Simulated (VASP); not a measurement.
# InAs3 (I4/mmm) in VASP: relaxation of cell and atoms with PBE

Aim: the relaxation of cell and atoms of InAs3 with PBE.

Program: VASP 6.6.1. These are calculated values, not measurements. Logs are shortened: lines on timing, memory, paths and dates and some standing lists are left out, and cuts for length are marked.

**1. The cell of the first run**

Symmetry: I4/mmm, No. 139, tetragonal system. The conventional cell has a = 4.520 Å, b = 4.520 Å, c = 8.209 Å, α = 90.00°, β = 90.00°, γ = 90.00°. Within 4.2 Å of In (site symmetry 4/mmm) lie 14 As at 3.05 to 4.10 Å. Within 4.2 Å of As (site symmetry 4/mmm) lie 8 As at 3.05 Å and 6 In at 3.20 to 4.10 Å. As (site symmetry -4m2) has 4 In at 3.05 Å and 10 As at 3.05 to 4.10 Å within 4.2 Å.

The cell was generated, and may not be a known phase.

**2. Relaxation of cell and atoms, PBE**

File INCAR:

```
  PREC = Accurate
  ENCUT = 600
  EDIFF = 1E-6
  ISMEAR = 0
  SIGMA = 0.1
  LREAL = False
  LASPH = True
  NELM = 80
  ALGO = Normal
  ISIF = 3
  LWAVE = False
  LCHARG = False
  GGA = PE
  IBRION = 2
  NSW = 100
  EDIFFG = -0.01
```

File KPOINTS:

```
Automatic mesh
0
Gamma
  14 14 14
```

File POSCAR:

```
InAs3
1.0
   -2.2602120600      2.2602120600      4.1046098200
    2.2602120600     -2.2602120600      4.1046098200
    2.2602120600      2.2602120600     -4.1046098200
In As
1 3
Direct
    0.0000000000      0.0000000000      0.0000000000
    0.5000000000      0.5000000000      0.0000000000
    0.7500000000      0.2500000000      0.5000000000
    0.2500000000      0.7500000000      0.5000000000
```

Potentials or basis: VASP PAW PBE potentials, release 64 (In_d, As).

Started as:

```console
> cat potpaw_PBE.64/In_d/POTCAR potpaw_PBE.64/As/POTCAR > POTCAR
> mpirun -np 1 vasp_std > vasp.out
```

OUTCAR:

```text
PREC = Accurate
   ENCUT = 600
   EDIFF = 1E-6
   ISMEAR = 0
   LREAL = False
   LASPH = True
   NELM = 80
   ISIF = 3
   GGA = PE
   IBRION = 2
   NSW = 100
   EDIFFG = -0.01

 ion  position               nearest neighbor table
   1  0.000  0.000  0.000-   3 3.05   4 3.05   3 3.05   4 3.05   3 3.05   4 3.05   3 3.05   4 3.05
                             2 3.20   2 3.20   2 3.20   2 3.20
   2  0.500  0.500  0.000-   1 3.20   1 3.20   1 3.20   1 3.20
   3  0.750  0.250  0.500-   1 3.05   1 3.05   1 3.05   1 3.05
   4  0.250  0.750  0.500-   1 3.05   1 3.05   1 3.05   1 3.05

  LATTYP: Found a body centered tetragonal cell.
 ALAT       =     4.5204241200
 C/A-ratio  =     1.8160286341

  Lattice vectors:

 A1 = (  -2.2602120600,   2.2602120600,   4.1046098200)
 A2 = (   2.2602120600,  -2.2602120600,   4.1046098200)
 A3 = (   2.2602120600,   2.2602120600,  -4.1046098200)

Analysis of symmetry for initial positions (statically):
=====================================================================
 Subroutine PRICEL returns:
 Original cell was already a primitive cell.

 Routine SETGRP: Setting up the symmetry group for a
 body centered tetragonal supercell.

 Subroutine GETGRP returns: Found 16 space group operations
 (whereof 16 operations were pure point group operations)
 out of a pool of 16 trial point group operations.

The static configuration has the point symmetry D_4h.

Analysis of symmetry for dynamics (positions and initial velocities):
=====================================================================
 Subroutine PRICEL returns:
 Original cell was already a primitive cell.

 Routine SETGRP: Setting up the symmetry group for a
 body centered tetragonal supercell.

 Subroutine GETGRP returns: Found 16 space group operations
 (whereof 16 operations were pure point group operations)
 out of a pool of 16 trial point group operations.

The dynamic configuration has the point symmetry D_4h.

 Subroutine INISYM returns: Found 16 space group operations
 (whereof 16 operations are pure point group operations),
 and found     1 'primitive' translations

----------------------------------------------------------------------------------------

                                     Primitive cell

  volume of cell :      83.8746

  direct lattice vectors                    reciprocal lattice vectors
    -2.260212060  2.260212060  4.104609820     0.000000000  0.221218181  0.121814258
     2.260212060 -2.260212060  4.104609820     0.221218181  0.000000000  0.121814258
     2.260212060  2.260212060 -4.104609820     0.221218181  0.221218181  0.000000000

  length of vectors
     5.202397417  5.202397417  5.202397417     0.252539496  0.252539496  0.312849751

  position of ions in fractional coordinates (direct lattice)
     0.000000000  0.000000000  0.000000000
     0.500000000  0.500000000  0.000000000
     0.750000000  0.250000000  0.500000000
     0.250000000  0.750000000  0.500000000

  ion indices of the primitive-cell ions
   primitive index   ion index
                 1           1
                 2           2
                 3           3
                 4           4

----------------------------------------------------------------------------------------

 KPOINTS: Automatic mesh

Automatic generation of k-mesh.
 Grid dimensions read from file:
 generate k-points for:   14   14   14

 Generating k-lattice:

  Cartesian coordinates                     Fractional coordinates (reciprocal lattice)
     0.000000000  0.015801299  0.008701018     0.071428571 -0.000000000  0.000000000
     0.015801299  0.000000000  0.008701018    -0.000000000  0.071428571  0.000000000
     0.015801299  0.015801299  0.000000000     0.000000000  0.000000000  0.071428571

  Length of vectors
     0.018038535  0.018038535  0.022346411

  Shift w.r.t. Gamma in fractional coordinates (k-lattice)
     0.000000000  0.000000000  0.000000000

 Subroutine IBZKPT returns following result:
 ===========================================

 Found    244 irreducible k-points:

 Following reciprocal coordinates:
            Coordinates               Weight
  0.000000  0.000000  0.000000      1.000000
  0.071429  0.000000 -0.000000      8.000000
  0.142857 -0.000000  0.000000      8.000000
  0.214286 -0.000000  0.000000      8.000000
  0.285714  0.000000 -0.000000      8.000000
  0.357143 -0.000000  0.000000      8.000000
[... 16 lines left out ...]
  0.214286  0.142857  0.000000     16.000000
  0.285714  0.142857  0.000000     16.000000
 [... further k-points ...]
   k-points           NKPTS =    244   k-points in BZ     NKDIM =    244   number of bands    NBANDS=     18
   number of dos      NEDOS =    301   number of ions     NIONS =      4
   total plane-waves  NPLWV =  74088
   dimension x,y,z NGX =    42 NGY =   42 NGZ =   42
   dimension x,y,z NGXF=    84 NGYF=   84 NGZF=   84
   ions per type =               1   3
   NGX,Y,Z   is equivalent  to a cutoff of  13.42, 13.42, 13.42 a.u.
   NGXF,Y,Z  is equivalent  to a cutoff of  26.84, 26.84, 26.84 a.u.
 SYSTEM =  unknown system
   PREC   = accura    normal or accurate (medium, high low for compatibility)
   ISTART =      0    job   : 0-new  1-cont  2-samecut
   ICHARG =      2    charge: 1-file 2-atom 10-const
   ISPIN  =      1    spin polarized calculation?
   LNONCOLLINEAR =      F non collinear calculations
   LSORBIT =      F    spin-orbit coupling
   LASPH  =      T    aspherical Exc in radial PAW
   ENCUT  =  600.0 eV  44.10 Ry    6.64 a.u.  10.39 10.39 10.39*2*pi/ulx,y,z
   NELM   =     80;   NELMIN=  2; NELMDL= -5     # of ELM steps
   EDIFF  = 0.1E-05   stopping-criterion for ELM
   LREAL  =      F    real-space projection
   EDIFFG = -.1E-01   stopping-criterion for IOM
   NSW    =    100    number of steps for IOM
   IBRION =      2    ionic relax: 0-MD 1-quasi-New 2-CG
   NFREE  =      1    steps in history (QN), initial steepest desc. (CG)
   ISIF   =      3    stress and relaxation
   ISYM   =      2    0-nonsym 1-usesym 2-fastsym
   POTIM  = 0.5000    time-step for ionic-motion
   TEBEG  =    0.0;   TEEND  =   0.0 temperature during run
   PSTRESS=    0.0 pullay stress
   NELECT =      28.0000    total number of electrons
   NUPDOWN=      -1.0000    fix difference up-down
   EMIN   =  10.00;   EMAX   =-10.00  energy-range for DOS
   EFERMI =   0.00;   METHOD = LEGACY
   ISMEAR =     0;   SIGMA  =   0.10  broadening in eV -4-tet -1-fermi 0-gaus
   EFERMI_NEDOS =   21; number of points for ismear=-14 and -15
   IALGO  =     38    algorithm
   IMIX   =      4    mixing-type and parameters
     AMIX     =   0.40;   BMIX     =  1.00
     AMIX_MAG =   1.60;   BMIX_MAG =  1.00
  volume/ion in A,a.u.               =      20.97       141.50
  Fermi-wavevector in a.u.,A,eV,Ry     =   1.135666  2.146098 17.547952  1.289738
  Thomas-Fermi vector in A             =   2.272371
   LORBIT       =      0    0 simple, 1 ext, 2 COOP (PROOUT), +10 PAW based schemes
   GGA     = PE    functional components
   LHFCALC =     F    Hartree Fock is set to
   AEXX    =    0.0000 exact exchange contribution
   IVDW    =     0    specifies the selected vdW correction
   LEPSILON=     F    determine dielectric tensor
   LRPA    =     F    only Hartree local field effects (RPA)
 conjugate gradient relaxation of ions
 non-spin polarized calculation
 Gauss-broadening in eV      SIGMA  =   0.10
  energy-cutoff  :      600.00
  volume of cell :       83.87
 maximum number of plane-waves:      2837
 NGX is ok and might be reduce to    42

--------------------------------------- Ionic step        1  -------------------------------------------

 number of electron      27.9999998 magnetization

 Free energy of the ion-electron system (eV)
  ---------------------------------------------------
  ext. energy  EPLUGINS =         0.00000000
  ---------------------------------------------------
  free energy    TOTEN  =       -15.06934540 eV

  energy without entropy =      -15.05598364  energy(sigma->0) =      -15.06266452

------------------------ aborting loop because EDIFF is reached ----------------------------------------

  FORCE on cell =-STRESS in cart. coord.  units (eV):
  Direction    XX          YY          ZZ          XY          YZ          ZX
  --------------------------------------------------------------------------------------
  -------------------------------------------------------------------------------------
  Total        0.6976343      0.6976343     -0.3236036      0.0000000      0.0000000      0.0000000
  in kB       13.3262554     13.3262554     -6.1814980      0.0000000      0.0000000      0.0000000
  external PRESSURE =       6.8236709 kB  Pullay stress =       0.0000000 kB
[... 95 lines left out ...]
  FREE ENERGIE OF THE ION-ELECTRON SYSTEM (eV)
  ---------------------------------------------------
  free  energy   TOTEN  =       -15.0839670391 eV

  energy  without entropy=      -15.0722450415  energy(sigma->0) =      -15.07810604

[... ionic steps 4 to 8 ...]

--------------------------------------- Ionic step        9  -------------------------------------------

 number of electron      27.9999996 magnetization

------------------------ aborting loop because EDIFF is reached ----------------------------------------

  FORCE on cell =-STRESS in cart. coord.  units (eV):
  Direction    XX          YY          ZZ          XY          YZ          ZX
  --------------------------------------------------------------------------------------
  -------------------------------------------------------------------------------------
  Total        0.0444345      0.0444345     -0.0158487      0.0000000      0.0000000      0.0000000
  in kB        0.8540290      0.8540290     -0.3046100      0.0000000      0.0000000      0.0000000
  external PRESSURE =       0.4678160 kB  Pullay stress =       0.0000000 kB
[... 61 lines left out ...]
  energy  without entropy=      -15.1889668448  energy(sigma->0) =      -15.19649723

--------------------------------------- Ionic step       11  -------------------------------------------

 number of electron      27.9999996 magnetization

 Free energy of the ion-electron system (eV)
  ---------------------------------------------------
  ext. energy  EPLUGINS =         0.00000000
  ---------------------------------------------------
  free energy    TOTEN  =       -15.20405567 eV

  energy without entropy =      -15.18898110  energy(sigma->0) =      -15.19651839

 E-fermi :   6.6417     XC(G=0): -10.6162

 val. band max:        6.6412029913   @ k =  -0.3571  -0.3571   0.2857
 cond. band min:       6.6434120812   @ k =  -0.2857  -0.2857   0.2143
 fundamental gap:      0.0022090899
 Fermi energy:         6.6416769571

 k-point     1 :       0.0000    0.0000    0.0000
  band No.  band energies     occupation
      1      -7.8543      2.00000
      2      -7.8520      2.00000
      3      -7.8520      2.00000
      4      -7.7974      2.00000
      5      -7.7933      2.00000
      6      -7.2355      2.00000
[... 10 lines left out ...]
     17       6.1715      2.00000
     18       6.1715      2.00000
[... 466 lines left out ...]
      2      -7.8523      2.00000
      3      -7.8402      2.00000
      4      -7.8043      2.00000
      5      -7.7964      2.00000
      6      -6.1981      2.00000
[... 10 lines left out ...]
     17       8.5902      0.00000
     18       8.8940      0.00000

 [... further k-points ...]
[... 5 lines left out ...]
  --------------------------------------------------------------------------------------
  -------------------------------------------------------------------------------------
  Total        0.0175649      0.0175649     -0.0389279      0.0000000     -0.0000000      0.0000000
  in kB        0.3373810      0.3373810     -0.7477159      0.0000000     -0.0000000      0.0000000
  external PRESSURE =      -0.0243180 kB  Pullay stress =       0.0000000 kB
[... 19 lines left out ...]
  FREE ENERGIE OF THE ION-ELECTRON SYSTEM (eV)
  ---------------------------------------------------
  free  energy   TOTEN  =       -15.2040556730 eV

  energy  without entropy=      -15.1889810971  energy(sigma->0) =      -15.19651839

 reached required accuracy - stopping structural energy minimisation
```

Wall time 22 min (1 thread of Intel Xeon 6975P-C (Granite Rapids), shared host); peak memory 0.63 GiB.

Results:

* Free energy: -15.2041 eV
* Relaxed volume: 20.85 Å³/atom
* Relaxed cell: a = 4.934 Å, b = 4.934 Å, c = 4.934 Å, α = 121.14°, β = 121.14°, γ = 88.04°
* Space group after relaxing (to 0.1 Å): I4/mmm (No. 139)
* Energy gained by relaxing: 33.7 meV/atom
* Ionic steps: 11
* Pressure after relaxing: 0.0 GPa

Step by step:
```
step  energy change (eV)  largest force (eV/Å)  pressure (GPa)  volume (Å³)
   1              0.0000                0.0000            0.68        83.87
   2             -0.0102                0.0000           -0.24        84.96
   3             -0.0146                0.0000           -1.27        86.24
   4             -0.0200                0.0000           -1.31        86.26
   5             -0.0358                0.0000           -1.47        86.30
   6             -0.0697                0.0000           -1.77        86.29
   7             -0.1194                0.0000           -1.83        85.86
   8             -0.1334                0.0000            0.61        82.66
   9             -0.1347                0.0000            0.05        83.36
  10             -0.1347                0.0000            0.00        83.41
  11             -0.1347                0.0000            0.00        83.41
```

Final structure:
```yaml
crystal:
  lattice:
    - [-2.42431, 2.42431, 3.54812]
    - [2.42431, -2.42431, 3.54812]
    - [2.42431, 2.42431, -3.54812]
  atoms:
    - { symbol: In, position: [0.00000, 0.00000, 0.00000] }
    - { symbol: As, position: [0.50000, 0.50000, 0.00000] }
    - { symbol: As, position: [0.75000, 0.25000, 0.50000] }
    - { symbol: As, position: [0.25000, 0.75000, 0.50000] }
```

Caveat: the highest band is partly filled, so the run has too few bands; spin-orbit coupling is left out, which moves the levels of the heavy elements.
